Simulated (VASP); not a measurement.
Set up this calculation in VASP 6.6.1, as the native input.

| Item | Value |
| --- | --- |
| Task | relaxation of the atoms |
| Functional | PBE |
| Dispersion | D3(BJ) |
| Potentials or basis | VASP PAW PBE potentials, release 64 (Ge_d, O, S) |
| Cutoff | 520 eV |
| k mesh | 15 × 15 × 1 |
| Occupations | gaussian, width 0.02 eV |
| Spin | no spin polarisation |
| Dipole correction | yes |
| Further INCAR settings | ALGO = Normal; EDIFF = 1e-06; IBRION = 2; EDIFFG = -0.01; NSW = 60 |

The structure of GeSO lies in POSCAR:

```
GeSO
1.0
    3.3298470147      0.0000000000      0.0000000000
   -1.6649235073      2.7464115290      0.0000000000
    0.0000000000      0.0000000000     32.0000000000
Ge O S
1 1 1
Direct
    0.0000000000      0.0000000000      0.5052485213
    0.3333333333      0.6666666667      0.5343907614
    0.6666666667      0.3333333333      0.4603607172
```

This cell differs from its parent crystal: strain along x +0.050.

These files were run (other wordings do the same):

INCAR

```
SYSTEM = GeSO
ALGO = Normal ; DIPOL = 0.5 0.5 0.500
EDIFF = 1E-6 ; EDIFFG = -0.01
ENCUT = 520 ; GGA = PE
IBRION = 2 ; IDIPOL = 3
ISIF = 2 ; ISMEAR = 0
IVDW = 12 ; LASPH = .TRUE.
LCHARG = .FALSE. ; LDIPOL = .TRUE.
LREAL = .FALSE. ; LUSENCCL = .FALSE.
LWAVE = .FALSE. ; NELM = 100
NSW = 60 ; PREC = Accurate
SIGMA = 0.02
```

KPOINTS

```
k-points
0
G
  15 15 1
  0 0 0
```

Potentials or basis: VASP PAW PBE potentials, release 64 (Ge_d, O, S).

Launch:

```bash
$ cat potpaw_PBE.64/Ge_d/POTCAR potpaw_PBE.64/O/POTCAR potpaw_PBE.64/S/POTCAR > POTCAR
$ mpirun -np 1 vasp_std > vasp.out
```

Results of the run:

```
Energy gained by relaxing    : 7.0 meV/atom
Ionic steps                  : 9
Largest force after relaxing : 0.009 eV/Å
Band gap on the k mesh       : 0.65 eV
Dispersion energy per atom   : -0.166 eV
```

Caveat: the cell differs from its parent crystal (strain along x +0.050); semilocal functionals underestimate gaps, and a narrow one can read as zero.

Wall time 15 min on 1 × NVIDIA H100 80GB with 1 thread of AMD EPYC 7R13 Processor (Zen 3), with other jobs on the host, peak memory 1.7 GiB.
